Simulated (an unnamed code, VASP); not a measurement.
# Two plane-wave programs on Ru

File INCAR:

```
  ALGO = Normal
  EDIFF = 1E-6
  EDIFFG = -0.01
  ENCUT = 600
  IBRION = 2
  ISIF = 3
  ISMEAR = -1
  LASPH = True
  LCHARG = False
  LREAL = False
  LWAVE = False
  NELM = 100
  NSW = 80
  PREC = Accurate
  SIGMA = 0.1
```

File KPOINTS:

```
k-points
0
Gamma
  15 15 15
```

File POSCAR:

```
Ru
1.0
   -1.5020265709      1.5020265709      1.5020265709
    1.5020265709     -1.5020265709      1.5020265709
    1.5020265709      1.5020265709     -1.5020265709
Ru
1
Direct
    0.0000000000      0.0000000000      0.0000000000
```

Input for the unnamed code:

```yaml
crystal:
  lattice:
    - [-1.5020265709, 1.5020265709, 1.5020265709]
    - [1.5020265709, -1.5020265709, 1.5020265709]
    - [1.5020265709, 1.5020265709, -1.5020265709]
  atoms:
    - { symbol: Ru, position: [0.0, 0.0, 0.0] }
hamiltonian:
  xc: lda
  pseudopotentials:
    kind: paw
    paw:
      Ru: "pseudopotentials/Ru.paw"
basis:
  ecutwfc: 420
  fft_grid_basis: typed
kpoints:
  mp_grid: { grid: [15, 15, 15], shift: [0, 0, 0] }
magnetization:
  spin_polarized: false
scf:
  occupations: { method: fermi_dirac, width: 0.1 }
relax:
  max_steps: 60
  f_tol: 0.01
  cell: {}
```

Alike in both runs: task relaxation of cell and atoms; functional LDA; k mesh 15 × 15 × 15; occupations fermi-dirac, width 0.1 eV; no spin polarisation.

```csv
,VASP,unnamed code
version,VASP 6.6.1,unnamed code
potentials or method,"VASP PAW LDA potentials, release 64 (Ru_pv), cutoff 600 eV","plane waves (420 eV) with PAW, scalar-relativistic"
valence electrons in the cell,14,16
```

The unnamed code gave:

* relaxed volume (Å³/atom): 13.51
* relaxed cell length with the largest relative difference (Å): 2.599

Q: What did VASP give for the same quantities?

A: Relaxed volume (Å³/atom): 13.54; relaxed cell length with the largest relative difference (Å): 2.601.

LDA's correlation is that of Perdew and Zunger in VASP and of Perdew and Wang (1992) in the unnamed code. VASP's potentials hold 14 valence electrons a cell and the unnamed code's 16, so a difference there can come from the potentials and not from the codes.

Time and hardware:

- unnamed code: 2.4 s of wall time on 2 threads of an Arm Neoverse V1.

Each run was timed once on a shared host, so it is rough. The unnamed code's time covers its whole relaxation, of 4 steps. The unnamed code was a development build.
